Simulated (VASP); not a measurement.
## Ti6N: single point with PBE

Ti6N, a slab with vacuum:

```
Ti N
1.0
     2.83197    0.00000    0.00000
     0.00000    4.57935    0.00000
     0.00000    0.00000   22.05069
Ti N
6 1
Direct
  0.50000 0.00000 0.18140
  0.00000 0.50000 0.24135
  0.50000 0.00000 0.30130
  0.50000 0.50000 0.36258
  0.00000 0.00000 0.42082
  0.50000 0.50000 0.47847
  0.83333 0.75000 0.50681
```

| Property | Result |
| --- | --- |
| Program | VASP 6.6.1 |
| Task | single point |
| Functional | PBE |
| Potentials or basis | VASP PAW PBE potentials, release 64 (Ti_sv, N) |
| Cutoff | 520 eV |
| k mesh | 9 × 6 × 1 |
| Occupations | gaussian, width 0.1 eV |
| Spin | no spin polarisation |

```yaml
Largest_force: 5.859 eV/Å
Band_gap_on_the_k_mesh: zero (an odd number of electrons rules out a gap without spin polarisation)
```

Forces on the atoms (eV/Å):
```
Ti  -0.004  0.034  0.366
Ti   0.005 -0.060 -0.025
Ti  -0.012 -0.053 -0.362
Ti   0.022 -0.016 -0.744
Ti  -0.211 -1.221  0.561
Ti  -4.211 -2.539  0.115
N    4.411  3.855  0.088
```

Levels at points of the mesh, in eV from the Fermi level:
```
           k point  band 35  band 36  band 37  band 38  band 39  band 40  band 41  band 42
(0.00, 0.00, 0.00)    -0.67    -0.55    -0.45    -0.18     0.04     0.14     0.27     0.47
(0.00, 0.50, 0.00)    -0.57    -0.47    -0.30    -0.26     0.06     0.27     0.32     0.47
```

Run time: 19 min on 1 thread of Oxide Virtual Turin-like Processor, with other jobs on the host, peak memory 0.5 GiB.
